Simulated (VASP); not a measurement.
# CrCN (P-6m2) in VASP: further runs, part 2 of 2

VASP 6.6.1. Earlier steps stand in the parts before.

### 3 Relaxation of cell and atoms, PBE, collinear spin, ferromagnetic start

This run uses another cell than the first one, of 11.53 Å³/atom, 1.377 times its volume.

INCAR reads:

```
SYSTEM = CrCN
ALGO     = Normal         ! electronic algorithm
EDIFF    = 1E-7           ! SCF threshold, eV
EDIFFG   = -0.04          ! ionic threshold
ENCUT    = 600            ! plane-wave cutoff, eV
GGA      = PE             ! functional
IBRION   = 2              ! ionic algorithm
ISIF     = 3              ! what is computed and relaxed
ISMEAR   = 0              ! smearing method
ISPIN    = 2              ! spin polarisation
LASPH    = .TRUE.         ! aspherical terms in the spheres
LCHARG   = .FALSE.        ! write CHGCAR
LMAXMIX  = 4              ! l up to which the mixer works
LORBIT   = 11             ! projections on sites
LREAL    = .FALSE.        ! projectors in reciprocal space
LWAVE    = .FALSE.        ! write WAVECAR
MAGMOM   = 3 0 0          ! initial moments
NELM     = 150            ! most SCF steps
NSW      = 90             ! ionic steps
PREC     = Accurate       ! precision mode
SIGMA    = 0.1            ! smearing width, eV
```

KPOINTS reads:

```
k-points
0
G
  6 6 6
  0 0 0
```

POSCAR reads:

```
CrCN
1.0
    3.4376765100      0.0000000000      0.0000000000
   -1.7188382500      2.9771151800      0.0000000000
    0.0000000000      0.0000000000      3.3796829200
Cr C N
1 1 1
Direct
    0.3333333300      0.6666666700      0.5000000000
    0.0000000000      0.0000000000      0.0000000000
    0.6666666700      0.3333333300      0.5000000000
```

Potentials or basis: VASP PAW PBE potentials, release 64 (Cr_pv, C, N).

On the command line:

```console
> cat potpaw_PBE.64/Cr_pv/POTCAR potpaw_PBE.64/C/POTCAR potpaw_PBE.64/N/POTCAR > POTCAR
> mpirun -np 1 vasp_std > vasp.out
```

OUTCAR:

```text
SYSTEM = CrCN
   EDIFF = 1E-7
   EDIFFG = -0.04
   ENCUT = 600
   GGA = PE
   IBRION = 2
   ISIF = 3
   ISMEAR = 0
   ISPIN = 2
   LASPH = .TRUE.
   LORBIT = 11
   LREAL = .FALSE.
   NELM = 150
   NSW = 90
   PREC = Accurate

 ion  position               nearest neighbor table
   1  0.333  0.667  0.500-   3 1.98   3 1.98   3 1.98   2 2.61   2 2.61   2 2.61   2 2.61   2 2.61
                             2 2.61
   2  0.000  0.000  0.000-   1 2.61   1 2.61   1 2.61   1 2.61   1 2.61   1 2.61
   3  0.667  0.333  0.500-   1 1.98   1 1.98   1 1.98

  LATTYP: Found a hexagonal cell.
 ALAT       =     3.4376765100
 C/A-ratio  =     0.9831300037

  Lattice vectors:

 A1 = (   3.4376765100,   0.0000000000,   0.0000000000)
 A2 = (  -1.7188382500,   2.9771151800,   0.0000000000)
 A3 = (   0.0000000000,   0.0000000000,   3.3796829200)

Analysis of symmetry for initial positions (statically):
=====================================================================
 Subroutine PRICEL returns:
[... 1398 lines left out ...]

  energy without entropy =      -23.26909159  energy(sigma->0) =      -23.27337463

 E-fermi :   9.1630     XC(G=0): -13.1541

 val. band max:        9.0828601745   @ k =   0.3333   0.0000   0.3333
 cond. band min:       9.1921096006   @ k =   0.1667   0.0000   0.1667
 fundamental gap:      0.1092494260
 Fermi energy:         9.1630153804

 spin component 1

 k-point     1 :       0.0000    0.0000    0.0000
  band No.  band energies     occupation
      1     -34.8419      1.00000
      2     -34.8419      1.00000
      3     -34.5411      1.00000
      4      -8.5432      1.00000
      5       0.6228      1.00000
      6       2.2839      1.00000
[... 937 lines left out ...]
  FREE ENERGIE OF THE ION-ELECTRON SYSTEM (eV)
  ---------------------------------------------------
  free  energy   TOTEN  =       -23.2776576629 eV

  energy  without entropy=      -23.2690915895  energy(sigma->0) =      -23.27337463

 reached required accuracy - stopping structural energy minimisation

 total charge

# of ion       s       p       d       tot
------------------------------------------
    1        0.386   6.451   4.363  11.200
    2        0.965   1.198   0.000   2.163
    3        1.301   2.364   0.000   3.665
--------------------------------------------------
tot          2.652  10.012   4.363  17.028

 magnetization (x)

# of ion       s       p       d       tot
------------------------------------------
    1       -0.000  -0.000  -0.000  -0.000
    2        0.000  -0.000   0.000  -0.000
    3       -0.000   0.000   0.000   0.000
--------------------------------------------------
tot         -0.000  -0.000  -0.000  -0.000
```

CONTCAR:

```text
CrCN
   1.00000000000000
     3.1763867698496560   -0.0000000004801174    0.0000000000000000
    -1.5881933807206596    2.7508316293761479   -0.0000000000000000
    -0.0000000000000000    0.0000000000000000    2.8737504599479688
  Cr              C               N
     1     1     1
Direct
     0.3333333300000021    0.6666666699999979    0.5000000000000000
     0.0000000000000000    0.0000000000000000    0.0000000000000000
     0.6666666699999979    0.3333333300000021    0.5000000000000000

  0.00000000E+00  0.00000000E+00  0.00000000E+00
  0.00000000E+00  0.00000000E+00  0.00000000E+00
  0.00000000E+00  0.00000000E+00  0.00000000E+00
```

It took 3 min on 1 thread of Intel Xeon Platinum 8488C (Sapphire Rapids), shared host; peak memory 0.2 GiB.

What came out:

- Free energy: -23.2777 eV
- Relaxed volume: 8.37 Å³/atom
- Relaxed cell: a = 3.176 Å, b = 3.176 Å, c = 2.874 Å, α = 90.00°, β = 90.00°, γ = 120.00°
- Space group after relaxing (to 0.05 Å): P-6m2 (No. 187)
- Energy gained by relaxing: 447.4 meV/atom
- Ionic steps: 8
- Pressure after relaxing: 0.1 GPa
- Net moment: 0.00 μB per cell
- Valence electrons inside the program's atomic spheres: Cr 11.20; C 2.16; N 3.67

Step by step:
| step | energy change (eV) | largest force (eV/Å) | pressure (GPa) | volume (Å³) |
| --- | --- | --- | --- | --- |
| 1 | 0.0000 | 0.0000 | -33.78 | 34.59 |
| 2 | -0.6280 | 0.0000 | 41.86 | 23.75 |
| 3 | -1.1120 | 0.0000 | -3.70 | 27.19 |
| 4 | -1.2805 | 0.0000 | 0.23 | 25.85 |
| 5 | -1.3282 | 0.0000 | 4.11 | 25.01 |
| 6 | -1.3312 | 0.0000 | 5.85 | 24.71 |
| 7 | -1.3207 | 0.0000 | -7.23 | 25.68 |
| 8 | -1.3422 | 0.0000 | 0.09 | 25.11 |

Final structure:
```xyz
3
Lattice="3.1764 0.0000 0.0000 -1.5882 2.7508 0.0000 0.0000 0.0000 2.8738" Properties=species:S:1:pos:R:3 pbc="T T T"
Cr    0.0000    1.8339    1.4369
C     0.0000    0.0000    0.0000
N     1.5882    0.9169    1.4369
```

Caveat: the starting moments collapsed, and a magnetic state may lie lower; the volume moved by over 15 % at a fixed basis, so the end points are rough. With open d or f shells a metallic result of PBE can be an artefact of self-interaction; +U or a hybrid may open a gap.

### 4 Relaxation of cell and atoms, PBE

INCAR reads:

```
SYSTEM = CrCN
ALGO = Normal
EDIFF = 1E-7
EDIFFG = -0.01
ENCUT = 600
GGA = PE
IBRION = 2
ISIF = 3
ISMEAR = 0
LASPH = .TRUE.
LCHARG = .FALSE.
LREAL = .FALSE.
LWAVE = .FALSE.
NELM = 100
NSW = 100
PREC = Accurate
SIGMA = 0.1
```

KPOINTS reads:

```
k-points
0
G
  18 18 16
  0 0 0
```

POSCAR reads:

```
CrCN
1.0
    3.1739013906      0.0000000000      0.0000000000
   -1.5869506953      2.7486792334      0.0000000000
    0.0000000000      0.0000000000      2.8804995616
Cr C N
1 1 1
Direct
    0.3333333333      0.6666666667      0.5000000000
    0.0000000000      0.0000000000      0.0000000000
    0.6666666667      0.3333333333      0.5000000000
```

On the command line:

```console
> cat potpaw_PBE.64/Cr_pv/POTCAR potpaw_PBE.64/C/POTCAR potpaw_PBE.64/N/POTCAR > POTCAR
> mpirun -np 1 vasp_std > vasp.out
```

Wall time 3.7 min (1 thread of Intel Xeon Platinum 8488C (Sapphire Rapids), shared host); peak memory 0.3 GiB.

Results (log left out):

```yaml
Free_energy: -23.2720 eV
Relaxed_volume: 8.38 Å³/atom
Relaxed_cell: a = 3.177 Å, b = 3.177 Å, c = 2.876 Å, α = 90.00°, β = 90.00°, γ = 120.00°
Space_group_after_relaxing_to_0.05_Å: P-6m2 (No. 187)
Energy_gained_by_relaxing: 0.0 meV/atom
Ionic_steps: 4
Pressure_after_relaxing: -0.1 GPa
```

The path:
```csv
step,energy change (eV),largest force (eV/Å),pressure (GPa),volume (Å³)
1,0.0000,0.0000,0.27,25.13
2,0.0000,0.0000,-0.58,25.18
3,-0.0001,0.0000,-0.23,25.16
4,-0.0001,0.0000,-0.08,25.13
```

Final structure:
```
Cr C N
1.0
     3.17680    0.00000    0.00000
    -1.58840    2.75119    0.00000
     0.00000    0.00000    2.87564
Cr C N
1 1 1
Direct
  0.33333 0.66667 0.50000
  0.00000 0.00000 0.00000
  0.66667 0.33333 0.50000
```

Levels at points of the mesh, in eV from the Fermi level:
| k point | band 7 | band 8 | band 9 | band 10 | band 11 | band 12 | band 13 | band 14 |
| --- | --- | --- | --- | --- | --- | --- | --- | --- |
| (0.00, 0.00, 0.00) | -6.88 | -3.39 | -1.09 | -0.16 | -0.16 | 1.09 | 1.09 | 3.25 |
| (0.50, 0.00, 0.00) | -4.26 | -4.04 | -3.41 | -1.46 | -0.37 | 0.47 | 1.01 | 3.28 |
| (0.00, 0.00, 0.50) | -6.14 | -2.11 | -2.11 | -1.49 | -0.58 | 1.08 | 1.89 | 1.89 |
| (0.50, 0.00, 0.50) | -6.47 | -4.13 | -3.48 | -1.74 | 0.96 | 1.04 | 1.89 | 1.93 |

Caveat: the run has no spin polarisation. With open d or f shells a metallic result of PBE can be an artefact of self-interaction; +U or a hybrid may open a gap.
